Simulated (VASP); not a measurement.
A run of VASP 6.6.1 is set up as follows.

The input INCAR:

```
SYSTEM = BeTe
  PREC = Accurate
  ENCUT = 520
  EDIFF = 1E-6
  ISMEAR = -1
  SIGMA = 0.02
  LREAL = Auto
  LASPH = .TRUE.
  NELM = 60
  ALGO = Normal
  ISIF = 2
  LWAVE = .FALSE.
  LCHARG = .FALSE.
  GGA = PE
  NBANDS = 46
```

KPOINTS

```
Automatic mesh
0
G
  2 2 2
  0 0 0
```

The input POSCAR:

```
BeTe
1.0
    0.0000000000      5.7092280000      5.7092280000
    5.7092280000      0.0000000000      5.7092280000
    5.7092280000      5.7092280000      0.0000000000
Be Te
8 8
Direct
    0.0068585455      0.0025705752     -0.0069830807
    0.0051239852     -0.0138025667      0.5129835417
    0.0010116955      0.4927710016      0.0131972309
   -0.0127154670      0.5100634447      0.4969506385
    0.5069518156     -0.0000109472     -0.0094355139
    0.4962660451      0.0095774770      0.5020642020
    0.5107774641      0.5105583452     -0.0229864703
    0.4848958563      0.4883721582      0.5182646410
    0.1211357297      0.1220398800      0.1309326760
    0.1216268644      0.1307273943      0.6222570722
    0.1284806808      0.6235082046      0.1208236035
    0.1223781044      0.6117447928      0.6411128615
    0.6238312781      0.1234559208      0.1260737879
    0.6264624569      0.1222245810      0.6232247162
    0.6127827615      0.6315926602      0.1361936325
    0.6247527687      0.6418990448      0.6107174210
```

Potentials or basis: VASP PAW PBE potentials, release 64 (Be, Te).

Run with:

```sh
$ cat potpaw_PBE.64/Be/POTCAR potpaw_PBE.64/Te/POTCAR > POTCAR
$ mpirun -np 1 vasp_std > vasp.out
```

Predict the pressure.

-0.6 GPa.

Predict the largest force.

0.777 eV/Å.

Predict the band gap on the k mesh.

1.87 eV.

Stress tensor (GPa, compression positive):
```
-0.58  0.03  0.08
 0.03 -0.60 -0.03
 0.08 -0.03 -0.64
```

Caveat: the k points lie up to 0.48 Å⁻¹ apart; the atoms stand as in a frame of molecular dynamics; spin-orbit coupling is left out, which moves the levels of the heavy elements. PBE gaps usually lie below the measured ones, often by a third to a half.

The PBE single point behind this (16 atoms in its input) took 3.6 min of wall time on one MPI rank of Intel Xeon Platinum 8488C (Sapphire Rapids). The host was shared with other jobs, which can slow a run.
